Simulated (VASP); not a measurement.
Runs of VASP 6.6.1 on Pb. The structure is that of space group Fd-3m (No. 227), or close to it. The cells are those of the table. This isn't the form of Pb at room conditions, which is fcc.

```csv
task,level,spin,cell,k mesh,cutoff (eV),grid for exact exchange (PRECFOCK),share of exact exchange,screening parameter,gap on the mesh (eV),pressure (GPa)
relaxation of cell and atoms,HF,off,"relaxed from a = 4.863 Å, angles 60.0°, 2 atoms",4 × 4 × 4,600,Normal,1,-,none,0.0
single point,PBEsol,"non-collinear, zero start, SOC","a = 4.863 Å, angles 60.0°, 2 atoms",7 × 7 × 7,520,-,-,-,-,0.8
single point,PBEsol-based screened hybrid with 25 % exact exchange,off,"a = 4.883 Å, angles 60.0°, 2 atoms",4 × 4 × 4,520,Normal,0.25,0.207 1/Å,none,(a)
single point,HF,off,"a = 4.863 Å, angles 60.0°, 2 atoms",4 × 4 × 4,520,Normal,1,-,none,1.3
```

Alike in all rows: potentials or basis VASP PAW PBE potentials, release 64 (Pb_d); smearing fermi-dirac 0.05 eV.

Task: Estimate the missing entries.

Result: (a) -0.1.

Caveats: some runs use coarse meshes; the PAW data sets were made with another functional, which shifts forces and pressure a little; spin-orbit coupling is left out, which moves the levels of the heavy elements (at least some runs).

A k mesh can miss the band edges, and rows without SOC leave out spin-orbit coupling on Pb.

A gap of «none» marks levels without a gap at the run's occupations.

Run times: 3 of the runs behind this (VASP; inputs of 2 atoms) needed 1.8 to 92 min of wall time each, on one MPI rank of various AMD EPYC and Intel Xeon processors. For example: PBEsol single point with spin-orbit coupling, 1.8 min; HF cell relaxation, 92 min. Launch command of the longest: `mpirun -np 1 vasp_std > vasp.out`. This isn't a like-for-like benchmark. The hosts were shared, so the times are rough.
